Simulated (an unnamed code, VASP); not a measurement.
# InP in VASP and in the unnamed code

Contents of INCAR:

```
PREC = Accurate
ENCUT = 400
EDIFF = 1E-6
ISMEAR = 0
SIGMA = 0.02
LREAL = False
LASPH = True
NELM = 120
ALGO = Normal
ISIF = 2
LWAVE = False
LCHARG = False
LDIPOL = True
IDIPOL = 3
DIPOL = 0.5 0.5 0.500
GGA = PE
NBANDS = 16
GGA_COMPAT = False
NELMDL = -8
```

Contents of KPOINTS:

```
Automatic mesh
0
Gamma
  9 9 1
```

File POSCAR:

```
InP
1.0
    4.4340000000      0.0000000000      0.0000000000
   -2.2170000000      3.8399566404      0.0000000000
    0.0000000000      0.0000000000     28.0000000000
In P
1 1
Direct
    0.3333333333      0.6666666667      0.5025535714
    0.6666666667      0.3333333333      0.4974464286
```

Input for the unnamed code:

```yaml
crystal:
  lattice:
    - [4.434, 0.0, 0.0]
    - [-2.217, 3.8399566404, 0.0]
    - [0.0, 0.0, 28.0]
  atoms:
    - { symbol: In, position: [0.3333333333, 0.6666666667, 0.5025535714] }
    - { symbol: P, position: [0.6666666667, 0.3333333333, 0.4974464286] }
  periodic: [true, true, false]
basis:
  ecutwfc: 420
kpoints:
  mp_grid: { grid: [9, 9, 1] }
hamiltonian:
  xc: pbe
  pseudopotentials: { kind: paw, paw: { folder: soft_1 } }
scf:
  occupations: { method: gaussian, width: 0.02 }
output:
  forces: true
  stress: true
  eigenvalues: true
```

Alike in both runs: task single point; functional PBE; k mesh 9 × 9 × 1; occupations gaussian, width 0.02 eV; no spin polarisation.

|  | VASP | unnamed code |
| --- | --- | --- |
| version | VASP 6.6.1 | unnamed code |
| potentials or method | VASP PAW PBE potentials, release 64 (In_d, P) | scalar-relativistic, plane waves, PAW |
| plane-wave cutoff (eV) | 400 | 420 |
| valence electrons in the cell | 18 | 18 |

```csv
,VASP,unnamed code,unnamed code less VASP
gap on the k mesh at the Fermi level (eV),none,none,-
rms of the force components (eV/Å),0.028,0.027,-0.0006
```

Atom by atom the forces differ by 0.001 eV/Å (rms over components). A gap of «none» marks a metal or a gap that the smearing closes.

How long it took:

|  | VASP | unnamed code |
| --- | --- | --- |
| wall time | not given | 11 s |
| run on | 1 core | 1 thread |
| processor | Intel Xeon 8259CL | Arm Neoverse V1 |
| launch command | `mpirun -np 1 vasp_std > vasp.out` | `dft run input.yaml --threads 1 --pin off --max-ram 3072MiB --backend cpu --events-out ev --progress --plain --runs-dir out` |

Each time is that of a single run on a shared host, so it is rough. A time includes anything else that the run computed. The unnamed code was a development build. These times show the scale of the cost.
